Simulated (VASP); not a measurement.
# RbNa (P6/mmm) in VASP: relaxation of cell and atoms with PBE

Aim: the relaxation of cell and atoms of RbNa with PBE.

All numbers are computed with VASP 6.6.1; they aren't measurements. Logs are shortened: lines on timing, memory, paths and dates and some standing lists are left out, and cuts for length are marked.

**1. The cell of the first run**

The structure is hexagonal, space group P6/mmm (No. 191). The conventional cell has a = 6.325 Å, b = 6.325 Å, c = 5.103 Å, α = 90.00°, β = 90.00°, γ = 120.00°. Rb (site symmetry mmm) has 6 Na at 3.14 to 3.16 Å and 4 Rb at 3.16 Å within 4.1 Å. Na (site symmetry 6/mmm) has 6 Rb at 3.16 Å within 4.2 Å. Na (site symmetry -6m2) has 6 Rb at 3.14 Å and 3 Na at 3.65 Å within 4.1 Å.

**2. Relaxation of cell and atoms, PBE**

Input file INCAR:

```
  PREC = Accurate
  ENCUT = 1130
  EDIFF = 1E-7
  ISMEAR = 0
  SIGMA = 0.1
  LREAL = False
  LASPH = True
  NELM = 120
  ALGO = Normal
  ISIF = 3
  LWAVE = False
  LCHARG = False
  GGA = PE
  IBRION = 2
  NSW = 90
  EDIFFG = -0.04
  GGA_COMPAT = False
  NELMIN = 4
```

Input file KPOINTS:

```
regular mesh
0
Gamma
  3 3 4
```

Input file POSCAR:

```
RbNa
1.0
    6.3250641529      0.0000000000      0.0000000000
   -3.1625320765      5.4776662370      0.0000000000
    0.0000000000      0.0000000000      5.1031767597
Rb Na
3 3
Direct
    0.5000000000      0.0000000000      0.0000000000
    0.5000000000      0.5000000000      0.0000000000
    0.0000000000      0.5000000000      0.0000000000
    0.0000000000      0.0000000000      0.0000000000
    0.3333333333      0.6666666667      0.5000000000
    0.6666666667      0.3333333333      0.5000000000
```

Potentials or basis: VASP PAW PBE potentials, release 64 (Rb_sv, Na_sv).

Command:

```console
cat potpaw_PBE.64/Rb_sv/POTCAR potpaw_PBE.64/Na_sv/POTCAR > POTCAR
mpirun -np 1 vasp_std > vasp.out
```

OUTCAR:

```text
PREC = Accurate
   ENCUT = 1130
   EDIFF = 1E-7
   ISMEAR = 0
   LREAL = False
   LASPH = True
   NELM = 120
   ISIF = 3
   GGA = PE
   IBRION = 2
   NSW = 90
   EDIFFG = -0.04
   NELMIN = 4

 ion  position               nearest neighbor table
   1  0.500  0.000  0.000-   5 3.14   6 3.14   5 3.14   6 3.14   3 3.16   3 3.16   4 3.16   4 3.16
                             2 3.16   2 3.16   2 5.48   2 5.48   3 5.48   3 5.48
   2  0.500  0.500  0.000-   5 3.14   6 3.14   5 3.14   6 3.14   4 3.16   4 3.16   3 3.16   3 3.16
                             1 3.16   1 3.16   1 5.48   1 5.48   3 5.48   3 5.48
   3  0.000  0.500  0.000-   5 3.14   6 3.14   5 3.14   6 3.14   1 3.16   1 3.16   2 3.16   2 3.16
                             4 3.16   4 3.16   2 5.48   2 5.48   1 5.48   1 5.48
   4  0.000  0.000  0.000-   2 3.16   2 3.16   1 3.16   1 3.16   3 3.16   3 3.16
   5  0.333  0.667  0.500-   3 3.14   3 3.14   1 3.14   1 3.14   2 3.14   2 3.14
   6  0.667  0.333  0.500-   3 3.14   3 3.14   1 3.14   1 3.14   2 3.14   2 3.14

  LATTYP: Found a hexagonal cell.
 ALAT       =     6.3250641529
 C/A-ratio  =     0.8068181818

  Lattice vectors:

 A1 = (   6.3250641529,   0.0000000000,   0.0000000000)
 A2 = (  -3.1625320765,   5.4776662370,   0.0000000000)
 A3 = (   0.0000000000,   0.0000000000,   5.1031767597)

Analysis of symmetry for initial positions (statically):
=====================================================================
 Subroutine PRICEL returns:
 Original cell was already a primitive cell.

 Routine SETGRP: Setting up the symmetry group for a
 hexagonal supercell.

 Subroutine GETGRP returns: Found 24 space group operations
 (whereof 24 operations were pure point group operations)
 out of a pool of 24 trial point group operations.

The static configuration has the point symmetry D_6h.

Analysis of symmetry for dynamics (positions and initial velocities):
=====================================================================
 Subroutine PRICEL returns:
 Original cell was already a primitive cell.

 Routine SETGRP: Setting up the symmetry group for a
 hexagonal supercell.

 Subroutine GETGRP returns: Found 24 space group operations
 (whereof 24 operations were pure point group operations)
 out of a pool of 24 trial point group operations.

The dynamic configuration has the point symmetry D_6h.

 Subroutine INISYM returns: Found 24 space group operations
 (whereof 24 operations are pure point group operations),
 and found     1 'primitive' translations

----------------------------------------------------------------------------------------

                                     Primitive cell

  volume of cell :     176.8077

  direct lattice vectors                    reciprocal lattice vectors
     6.325064153  0.000000000  0.000000000     0.158101163  0.091279749  0.000000000
    -3.162532076  5.477666237  0.000000000     0.000000000  0.182559498  0.000000000
     0.000000000  0.000000000  5.103176760     0.000000000  0.000000000  0.195956371

  length of vectors
     6.325064153  6.325064153  5.103176760     0.182559498  0.182559498  0.195956371

  position of ions in fractional coordinates (direct lattice)
     0.500000000  0.000000000  0.000000000
     0.500000000  0.500000000  0.000000000
     0.000000000  0.500000000  0.000000000
     0.000000000  0.000000000  0.000000000
     0.333333333  0.666666667  0.500000000
     0.666666667  0.333333333  0.500000000

  ion indices of the primitive-cell ions
   primitive index   ion index
                 1           1
                 2           2
                 3           3
                 4           4
                 5           5
                 6           6

----------------------------------------------------------------------------------------

 KPOINTS: regular mesh

Automatic generation of k-mesh.
 Grid dimensions read from file:
 generate k-points for:    3    3    4

 Generating k-lattice:

  Cartesian coordinates                     Fractional coordinates (reciprocal lattice)
     0.052700388  0.030426583  0.000000000     0.333333333  0.000000000  0.000000000
     0.000000000  0.060853166  0.000000000     0.000000000  0.333333333  0.000000000
     0.000000000  0.000000000  0.048989093     0.000000000  0.000000000  0.250000000

  Length of vectors
     0.060853166  0.060853166  0.048989093

  Shift w.r.t. Gamma in fractional coordinates (k-lattice)
     0.000000000  0.000000000  0.000000000

 Subroutine IBZKPT returns following result:
 ===========================================

 Found      9 irreducible k-points:

 Following reciprocal coordinates:
            Coordinates               Weight
  0.000000  0.000000  0.000000      1.000000
  0.333333  0.000000  0.000000      6.000000
  0.333333  0.333333  0.000000      2.000000
  0.000000  0.000000  0.250000      2.000000
  0.333333  0.000000  0.250000     12.000000
  0.333333  0.333333  0.250000      4.000000
  0.000000  0.000000  0.500000      1.000000
  0.333333  0.000000  0.500000      6.000000
  0.333333  0.333333  0.500000      2.000000
   k-points           NKPTS =      9   k-points in BZ     NKDIM =      9   number of bands    NBANDS=     32
   number of dos      NEDOS =    301   number of ions     NIONS =      6
   total plane-waves  NPLWV = 274400
   dimension x,y,z NGX =    70 NGY =   70 NGZ =   56
   dimension x,y,z NGXF=   140 NGYF=  140 NGZF=  112
   ions per type =               3   3
   NGX,Y,Z   is equivalent  to a cutoff of  18.40, 18.40, 18.24 a.u.
   NGXF,Y,Z  is equivalent  to a cutoff of  36.80, 36.80, 36.49 a.u.
 SYSTEM =  unknown system
   PREC   = accura    normal or accurate (medium, high low for compatibility)
   ISTART =      0    job   : 0-new  1-cont  2-samecut
   ICHARG =      2    charge: 1-file 2-atom 10-const
   ISPIN  =      1    spin polarized calculation?
   LNONCOLLINEAR =      F non collinear calculations
   LSORBIT =      F    spin-orbit coupling
   LASPH  =      T    aspherical Exc in radial PAW
   ENCUT  = 1130.0 eV  83.05 Ry    9.11 a.u.  17.34 17.34 13.99*2*pi/ulx,y,z
   NELM   =    120;   NELMIN=  4; NELMDL= -5     # of ELM steps
   EDIFF  = 0.1E-06   stopping-criterion for ELM
   LREAL  =      F    real-space projection
   EDIFFG = -.4E-01   stopping-criterion for IOM
   NSW    =     90    number of steps for IOM
   IBRION =      2    ionic relax: 0-MD 1-quasi-New 2-CG
   NFREE  =      1    steps in history (QN), initial steepest desc. (CG)
   ISIF   =      3    stress and relaxation
   ISYM   =      2    0-nonsym 1-usesym 2-fastsym
   POTIM  = 0.5000    time-step for ionic-motion
   TEBEG  =    0.0;   TEEND  =   0.0 temperature during run
   PSTRESS=    0.0 pullay stress
   NELECT =      54.0000    total number of electrons
   NUPDOWN=      -1.0000    fix difference up-down
   EMIN   =  10.00;   EMAX   =-10.00  energy-range for DOS
   EFERMI =   0.00;   METHOD = LEGACY
   ISMEAR =     0;   SIGMA  =   0.10  broadening in eV -4-tet -1-fermi 0-gaus
   EFERMI_NEDOS =   21; number of points for ismear=-14 and -15
   IALGO  =     38    algorithm
   IMIX   =      4    mixing-type and parameters
     AMIX     =   0.40;   BMIX     =  1.00
     AMIX_MAG =   1.60;   BMIX_MAG =  1.00
  volume/ion in A,a.u.               =      29.47       198.86
  Fermi-wavevector in a.u.,A,eV,Ry     =   1.102484  2.083393 16.537493  1.215471
  Thomas-Fermi vector in A             =   2.238928
   LORBIT       =      0    0 simple, 1 ext, 2 COOP (PROOUT), +10 PAW based schemes
   GGA     = PE    functional components
   LHFCALC =     F    Hartree Fock is set to
   AEXX    =    0.0000 exact exchange contribution
   IVDW    =     0    specifies the selected vdW correction
   LEPSILON=     F    determine dielectric tensor
   LRPA    =     F    only Hartree local field effects (RPA)
 conjugate gradient relaxation of ions
 non-spin polarized calculation
 Gauss-broadening in eV      SIGMA  =   0.10
  energy-cutoff  :     1130.00
  volume of cell :      176.81
 maximum number of plane-waves:     15292
 NGX is ok and might be reduce to    70

--------------------------------------- Ionic step        1  -------------------------------------------

 number of electron      53.9999993 magnetization

 Free energy of the ion-electron system (eV)
  ---------------------------------------------------
  ext. energy  EPLUGINS =         0.00000000
  ---------------------------------------------------
  free energy    TOTEN  =         0.90151856 eV

  energy without entropy =        0.93314131  energy(sigma->0) =        0.91732993

------------------------ aborting loop because EDIFF is reached ----------------------------------------

  FORCE on cell =-STRESS in cart. coord.  units (eV):
  Direction    XX          YY          ZZ          XY          YZ          ZX
  --------------------------------------------------------------------------------------
  -------------------------------------------------------------------------------------
  Total       15.2668531     15.2668531     13.1425041     -0.0000000      0.0000000      0.0000000
  in kB      138.3435757    138.3435757    119.0933717     -0.0000000      0.0000000      0.0000000
  external PRESSURE =     131.9268411 kB  Pullay stress =       0.0000000 kB
[... 145 lines left out ...]
  energy  without entropy=        3.6907591873  energy(sigma->0) =        3.67454695

--------------------------------------- Ionic step        5  -------------------------------------------

 number of electron      53.9999976 magnetization

 E-fermi :   0.1354     XC(G=0):  -5.7944

 val. band max:        0.1295702301   @ k =   0.3333   0.0000   0.5000
 cond. band min:       0.3088449714   @ k =   0.0000   0.0000   0.5000
 fundamental gap:      0.1792747412
 Fermi energy:         0.1353516014

 k-point     1 :       0.0000    0.0000    0.0000
  band No.  band energies     occupation
      1     -53.0919      2.00000
      2     -53.0919      2.00000
      3     -53.0737      2.00000
      4     -28.6934      2.00000
      5     -28.6618      2.00000
      6     -28.6618      2.00000
[... 381 lines left out ...]
  energy  without entropy=       -4.9935684651  energy(sigma->0) =       -5.00832974

--------------------------------------- Ionic step        7  -------------------------------------------

 number of electron      54.0000002 magnetization

 Free energy of the ion-electron system (eV)
  ---------------------------------------------------
  ext. energy  EPLUGINS =         0.00000000
  ---------------------------------------------------
  free energy    TOTEN  =        -5.02488618 eV

  energy without entropy =       -4.99552112  energy(sigma->0) =       -5.01020365

 E-fermi :  -0.0616     XC(G=0):  -5.6153

 val. band max:       -0.0771443114   @ k =   0.3333   0.0000   0.5000
 cond. band min:       0.1491645142   @ k =   0.0000   0.0000   0.5000
 fundamental gap:      0.2263088256
 Fermi energy:        -0.0616288757

 k-point     1 :       0.0000    0.0000    0.0000
  band No.  band energies     occupation
      1     -53.3043      2.00000
      2     -53.3043      2.00000
      3     -53.2953      2.00000
      4     -28.8572      2.00000
      5     -28.8338      2.00000
      6     -28.8338      2.00000
[... 337 lines left out ...]
  FREE ENERGIE OF THE ION-ELECTRON SYSTEM (eV)
  ---------------------------------------------------
  free  energy   TOTEN  =        -5.0248861781 eV

  energy  without entropy=       -4.9955211214  energy(sigma->0) =       -5.01020365

 reached required accuracy - stopping structural energy minimisation
```

It took 16 min on 1 thread of Intel Xeon Platinum 8559C (Emerald Rapids), shared host; peak memory 0.7 GiB.

What came out:

```
Free energy                           : -5.0249 eV
Relaxed volume                        : 66.27 Å³/atom
Relaxed cell                          : a = 8.384 Å, b = 8.384 Å, c = 6.533 Å, α = 90.00°, β = 90.00°, γ = 120.00°
Space group after relaxing (to 0.1 Å) : P6/mmm (No. 191)
Pressure after relaxing               : 0.0 GPa
Band gap on the k mesh                : zero (bands 27 and 28 overlap by 0.81 eV)
```

Final structure:
```
Rb Na
1.0
     8.38352    0.00000    0.00000
    -4.19176    7.26034    0.00000
     0.00000    0.00000    6.53288
Rb Na
3 3
Direct
  0.50000 0.00000 0.00000
  0.50000 0.50000 0.00000
  0.00000 0.50000 0.00000
  0.00000 0.00000 0.00000
  0.33333 0.66667 0.50000
  0.66667 0.33333 0.50000
```

Levels at points of the mesh, in eV from the Fermi level:
```tsv
k point	band 23	band 24	band 25	band 26	band 27	band 28	band 29	band 30	band 31	band 32
(0.00, 0.00, 0.00)	-12.77	-12.77	-2.26	-0.02	0.53	0.60	0.60	1.05	1.17	1.17
(0.00, 0.00, 0.50)	-12.77	-12.77	-1.49	-1.02	0.21	0.44	1.48	1.48	1.50	1.50
```

Caveat: the k points lie up to 0.29 Å⁻¹ apart in the final cell, too coarse for converged energies and pressures of a metal; the volume moved by over 15 % at a fixed basis, so the end points are rough.

The gap in the log of VASP goes by the Fermi energy; the results here count the filled bands.